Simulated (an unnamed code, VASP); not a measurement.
## Sb2Pt: VASP beside the unnamed code

File INCAR:

```
PREC = Accurate
ENCUT = 600
EDIFF = 1E-6
ISMEAR = 0
SIGMA = 0.2
LREAL = False
LASPH = True
NELM = 100
ALGO = Normal
ISIF = 3
LWAVE = False
LCHARG = False
GGA = PE
IBRION = 2
NSW = 36
EDIFFG = -0.08
```

The input KPOINTS:

```
Automatic mesh
0
Gamma
  3 3 5
```

The input POSCAR:

```
Sb2Pt
1.0
    5.8445794800      0.0000000000      0.0000000000
    0.0000000000      6.6580767400      0.0000000000
    0.0000000000      0.0000000000      3.1963805700
Sb Pt
4 2
Direct
    0.1700000000      0.3666000100      0.0000000000
    0.8300000000      0.6333999900      0.0000000000
    0.6700000000      0.1333999900      0.5000000000
    0.3300000000      0.8666000100      0.5000000000
    0.0000000000      0.0000000000      0.0000000000
    0.5000000000      0.5000000000      0.5000000000
```

Input for the unnamed code:

```yaml
crystal:
  lattice:
    - [5.84457948, 0.0, 0.0]
    - [0.0, 6.65807674, 0.0]
    - [0.0, 0.0, 3.19638057]
  atoms:
    - { symbol: Sb, position: [0.17, 0.36660001, 0.0] }
    - { symbol: Sb, position: [0.83, 0.63339999, 0.0] }
    - { symbol: Sb, position: [0.67, 0.13339999, 0.5] }
    - { symbol: Sb, position: [0.33, 0.86660001, 0.5] }
    - { symbol: Pt, position: [0.0, 0.0, 0.0] }
    - { symbol: Pt, position: [0.5, 0.5, 0.5] }
basis:
  ecutwfc: 420
kpoints:
  mp_grid: { grid: [3, 3, 5] }
hamiltonian:
  xc: pbe
scf:
  occupations: { method: gaussian, width: 0.2 }
  lower_state_search: "off"
output:
  forces: true
  stress: true
  eigenvalues: true
relax:
  adjacent_minimum: "off"
  f_tol: 0.08
  max_steps: 16
  cell: { stress_tol: 0.8 }
```

Change from the starting cell: species swapped into the As2Ru type (Pnnm, No. 58).

Alike in both runs: task relaxation of cell and atoms; functional PBE; k mesh 3 × 3 × 5; occupations gaussian, width 0.2 eV; no spin polarisation.

|  | VASP | unnamed code |
| --- | --- | --- |
| version | VASP 6.6.1 | unnamed code |
| potentials or method | VASP PAW PBE potentials, release 64 (Sb, Pt) | scalar-relativistic, plane waves, PAW |
| plane-wave cutoff (eV) | 600 | 420 |
| valence electrons in the cell | 40 | 96 |

The unnamed code gave:

* gap on the k mesh at the Fermi level, each at its own relaxed structure (eV): none
* relaxed volume (Å³/atom): 24.40
* relaxed length of the cell vector where the two differ most in proportion (Å): 5.407

Task: Estimate VASP's values.

Result: gap on the k mesh at the Fermi level, each at its own relaxed structure (eV): none; relaxed volume (Å³/atom): 24.32; relaxed length of the cell vector where the two differ most in proportion (Å): 5.347.

A gap of «none» marks a metal or a gap that the smearing closes. VASP's potentials hold 40 valence electrons a cell and the unnamed code's 96, so a difference there can come from the potentials and not from the codes.

The k mesh is coarse, so the values compare programs but aren't converged. Neither program's run includes spin-orbit coupling. Noted on VASP's run: the volume moved by over 15 %.

Cost of the runs:

|  | VASP | unnamed code |
| --- | --- | --- |
| wall time | not given | 64 s |
| run on | 1 core | 1 thread |
| processor | Intel Xeon 6975P-C (Granite Rapids) | Arm Neoverse V2 |
| launch command | `mpirun -np 1 vasp_std > vasp.out` | `dft run input.yaml --threads 1 --pin off --max-ram 2560MiB --backend cpu --events-out ev --progress --plain --runs-dir out` |

Each time is that of a single run on a shared host, so it is rough. The unnamed code's time covers its whole relaxation, of 12 steps. The unnamed code was a development build. These times show the scale of the cost.
